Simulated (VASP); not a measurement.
Write the native input for VASP 6.6.1 that does the following.

```
Task                   : single point
Functional             : PBE
Potentials or basis    : VASP PAW PBE potentials, release 64 (Be, O, H)
Cutoff                 : 520 eV
k mesh                 : 2 × 2 × 1
Occupations            : fermi-dirac, width 0.15 eV
Spin                   : no spin polarisation
Dipole correction      : no
Further INCAR settings : LREAL = Auto; ALGO = Normal; EDIFF = 1e-06; NBANDS = 50
```

The structure of Be27HO lies in POSCAR:

```
Be27HO
1.0
    6.8700000000      0.0000000000      0.0000000000
    3.4350000000      5.9495950000      0.0000000000
    0.0000000000      0.0000000000     16.5884300000
Be O H
27 1 1
Direct
    0.0000000000      0.0000000000      0.0602829804
    0.3333333333      0.0000000000      0.0602829804
    0.6666666667      0.0000000000      0.0602829804
   -0.0000001401      0.3333336135      0.0602829804
    0.3333331933      0.3333336135      0.0602829804
    0.6666665266      0.3333336135      0.0602829804
   -0.0000002801      0.6666672269      0.0602829804
    0.3333330532      0.6666672269      0.0602829804
    0.6666663865      0.6666672269      0.0602829804
   -0.1128718175      0.2234437806      0.1805535545
    0.2230105146      0.2218974569      0.1802159698
    0.5533186369      0.2258809213      0.1852315138
   -0.1093245824      0.5547772579      0.1776177734
    0.2250562258      0.5532645499      0.1858222870
    0.5555857487      0.5550293759      0.1850808063
   -0.1100836083      0.8889008411      0.1791549894
    0.2235401240      0.8878251377      0.1802340547
    0.5541336999      0.8904807806      0.1774489810
   -0.0018239222     -0.0031934947      0.2915345214
    0.3386739135     -0.0005210439      0.2931983316
    0.6672982117     -0.0031262632      0.2913597007
    0.0006945198      0.3381742791      0.2926859263
    0.3245286101      0.3268962005      0.2981113945
    0.6771062793      0.3250305273      0.3177033631
   -0.0027264833      0.6674908124      0.2918540211
    0.3309860721      0.6669361528      0.3234905292
    0.6738031339      0.6747518108      0.2882430706
    0.5020929749      0.4729901783      0.3618666745
    0.4662277145      0.4193058519      0.4121667934
```

These files were run (other wordings do the same):

INCAR

```
PREC = Accurate
ENCUT = 520
EDIFF = 1E-6
ISMEAR = -1
SIGMA = 0.15
LREAL = Auto
LASPH = T
NELM = 60
ALGO = Normal
ISIF = 2
LWAVE = F
LCHARG = T
GGA = PE
LELF = T
LVHAR = T
NBANDS = 50
```

KPOINTS

```
regular mesh
0
Gamma
  2 2 1
```

Potentials or basis: VASP PAW PBE potentials, release 64 (Be, O, H).

Run with:

```bash
$ cat potpaw_PBE.64/Be/POTCAR potpaw_PBE.64/O/POTCAR potpaw_PBE.64/H/POTCAR > POTCAR
$ mpirun -np 1 vasp_std > vasp.out
```

Results of the run:

```yaml
Largest_force: 8.330 eV/Å
Band_gap_on_the_k_mesh: zero (an odd number of electrons rules out a gap without spin polarisation)
```

Caveat: the k points lie up to 0.53 Å⁻¹ apart, too coarse for converged energies and pressures of a metal; an odd number of electrons without spin polarisation forces a metal; a magnetic or distorted state may lie lower.

It took 3.5 min on 1 thread of Intel(R) Xeon(R) 6975P-C (Granite Rapids), on a shared host, peak memory 0.75 GiB.
